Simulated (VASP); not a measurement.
**BePd: elastic constants with LDA**

BePd:

```
CELL_PARAMETERS angstrom
2.77261 0.00000 0.00000
0.00000 2.77261 0.00000
0.00000 0.00000 2.77261
ATOMIC_POSITIONS crystal
Be 0.00000 0.00000 0.00000
Pd 0.50000 0.50000 0.50000
```

```json
{
 "Program": "VASP 6.6.1",
 "Task": "elastic constants",
 "Functional": "LDA",
 "Potentials or basis": "VASP PAW LDA potentials, release 64 (Be, Pd)",
 "Cutoff": "600 eV",
 "k mesh": "14 × 14 × 14",
 "Occupations": "fermi-dirac, width 0.05 eV",
 "Spin": "no spin polarisation",
 "Dipole correction": "no",
 "Ions in elastic constants": "relaxed",
 "Further INCAR settings": "ALGO = Normal; EDIFF = 1e-08; IBRION = 6; POTIM = 0.015; NSW = 1; ISIF = 3"
}
```

* Elastic constants C11, C12, C44: 246, 192, 91 GPa
* Voigt bulk modulus: 210 GPa
* Highest phonon frequency at Γ: 388 cm⁻¹

Phonon frequencies in cm⁻¹ (negative: imaginary):
```csv
q point,frequencies
"(0.000, 0.000, 0.000)",0 0 0 388 388 388
```

Elastic tensor in Voigt notation (GPa, in the Cartesian axes of the cell as first typed):
```
246 192 192   0   0   0
192 246 192   0   0   0
192 192 246   0   0   0
  0   0   0  91   0   0
  0   0   0   0  91   0
  0   0   0   0   0  91
```

Clamped-ion elastic tensor (GPa):
```
246 192 192   0   0   0
192 246 192   0   0   0
192 192 246   0   0   0
  0   0   0  91   0   0
  0   0   0   0  91   0
  0   0   0   0   0  91
```

It took 7 min on 1 thread of Intel(R) Xeon(R) 6975P-C (Granite Rapids), on a shared host, peak memory 0.49 GiB.
